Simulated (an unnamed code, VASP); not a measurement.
# Two plane-wave programs on GaCu3As4

```
CELL_PARAMETERS angstrom
5.14711 0.00000 0.00000
0.00000 5.14711 0.00000
0.00000 0.00000 5.14711
ATOMIC_POSITIONS crystal
Ga 0.50000 0.50000 0.50000
Cu 0.50000 0.00000 0.00000
Cu 0.00000 0.50000 0.00000
Cu 0.00000 0.00000 0.50000
As 0.00000 0.50000 0.50000
As 0.50000 0.00000 0.50000
As 0.50000 0.50000 0.00000
As 0.00000 0.00000 0.00000
```

Alike in both runs: functional PBE; k mesh 8 × 8 × 8; occupations gaussian, width 0.1 eV; no spin polarisation.

The unnamed code relaxed the structure, and its values are those at the end. VASP's run is a single point on that final structure, the one shown.

```csv
,VASP,unnamed code
version,VASP 6.6.1,unnamed code
potentials or method,"VASP PAW PBE potentials, release 64 (Ga_d, Cu, As)","scalar-relativistic, plane waves, PAW"
plane-wave cutoff (eV),520,420
valence electrons in the cell,66,130
```

|  | VASP | unnamed code | unnamed code less VASP |
| --- | --- | --- | --- |
| gap on the k mesh at the Fermi level (eV) | none | none | - |
| pressure (GPa) | 0.2 | 0.0 | -0.22 |

A gap of «none» marks a metal or a gap that the smearing closes. VASP's potentials hold 66 valence electrons a cell and the unnamed code's 130, so a difference there can come from the potentials and not from the codes.

Time and hardware:

|  | unnamed code | VASP |
| --- | --- | --- |
| wall time | 222 s | not given |
| run on | 1 thread | 1 core |
| processor | Arm Neoverse N1 | Intel Xeon 6975P-C (Granite Rapids) |
| launch command | `dft run input.yaml --threads 1 --pin off --max-ram 2048MiB --backend cpu --events-out ev --progress --plain --runs-dir out` | `mpirun -np 1 vasp_std > vasp.out` |

Each run was timed once on a host shared with other jobs, which can slow it. The unnamed code's time covers its whole relaxation, of 4 steps. The unnamed code was a development build. These times show the scale of the cost.
